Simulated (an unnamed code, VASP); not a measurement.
SiO2 in VASP and in the unnamed code

File INCAR:

```
SYSTEM = SiO2
PREC = Accurate
ENCUT = 520
EDIFF = 1E-6
ISMEAR = -1
SIGMA = 0.02
LREAL = .False.
LASPH = .True.
NELM = 60
ALGO = Normal
ISIF = 2
LWAVE = .False.
LCHARG = .False.
GGA = PE
IBRION = 2
NSW = 80
EDIFFG = -0.02
```

KPOINTS

```
Automatic mesh
0
Gamma
  7 7 11
  0 0 0
```

File POSCAR:

```
SiO2
1.0
    4.1667000000      0.0000000000      0.0000000000
    0.0000000000      4.1667000000      0.0000000000
    0.0000000000      0.0000000000      2.6911450000
Si O
2 4
Direct
    0.0000000000      0.0000000000      0.0000000000
    0.5000000000      0.5000000000      0.5000000000
    0.3052552527      0.3052552527      0.0000000000
    0.1947447473      0.8052552527      0.5000000000
    0.6947447473      0.6947447473      0.0000000000
    0.8052552527      0.1947447473      0.5000000000
```

Input for the unnamed code:

```yaml
crystal:
  lattice:
    - [4.1667, 0.0, 0.0]
    - [0.0, 4.1667, 0.0]
    - [0.0, 0.0, 2.691145]
  atoms:
    - { symbol: Si, position: [0.0, 0.0, 0.0] }
    - { symbol: Si, position: [0.5, 0.5, 0.5] }
    - { symbol: O, position: [0.3052552527, 0.3052552527, 0.0] }
    - { symbol: O, position: [0.1947447473, 0.8052552527, 0.5] }
    - { symbol: O, position: [0.6947447473, 0.6947447473, 0.0] }
    - { symbol: O, position: [0.8052552527, 0.1947447473, 0.5] }
kpoints:
  mp_grid: { grid: [7, 7, 11] }
scf:
  occupations: { method: fermi_dirac, width: 0.02 }
hamiltonian:
  xc: pbe
  pseudopotentials: { kind: paw, frozen_core: stored }
output:
  forces: true
  stress: true
  populations: true
  efg: { quadrupole_moments_barn: { O: -0.02558 } }
  write_density: true
  write_potential: true
  elf: true
  volumetric_format: npy
relax:
  f_tol: 0.02
  max_steps: 60
```

Change from the starting cell: z stretched by +1 %, ions relaxed.

Alike in both runs: task relaxation of the atoms; functional PBE; k mesh 7 × 7 × 11; occupations fermi-dirac, width 0.02 eV; no spin polarisation.

|  | VASP | unnamed code |
| --- | --- | --- |
| version | VASP 6.6.1 | unnamed code |
| potentials or method | VASP PAW PBE potentials, release 64 (Si, O) | plane-wave PAW, scalar-relativistic |
| plane-wave cutoff (eV) | 520 | 420 |
| valence electrons in the cell | 32 | 32 |

|  | VASP | unnamed code | unnamed code less VASP |
| --- | --- | --- | --- |
| gap on the k mesh at the Fermi level, each at its own relaxed structure (eV) | 5.47 | 5.49 | +0.014 |

The unnamed code's warnings: stress scf threshold loose.

Noted on VASP's run: the relaxation stopped at its first step, so nothing moved.

Time and hardware:

- unnamed code: 30 s of wall time on 1 thread of an Intel Xeon at 2.5 GHz (Skylake/Cascade Lake), started by `dft run input.yaml --threads 1 --pin off --max-ram 3072MiB --backend cpu --events-out ev --progress --plain --runs-dir out`.

Each run was timed once on a host shared with other jobs, which can slow it. The unnamed code's time covers its whole relaxation, of 2 steps. The unnamed code was a development build. These times show the scale of the cost.
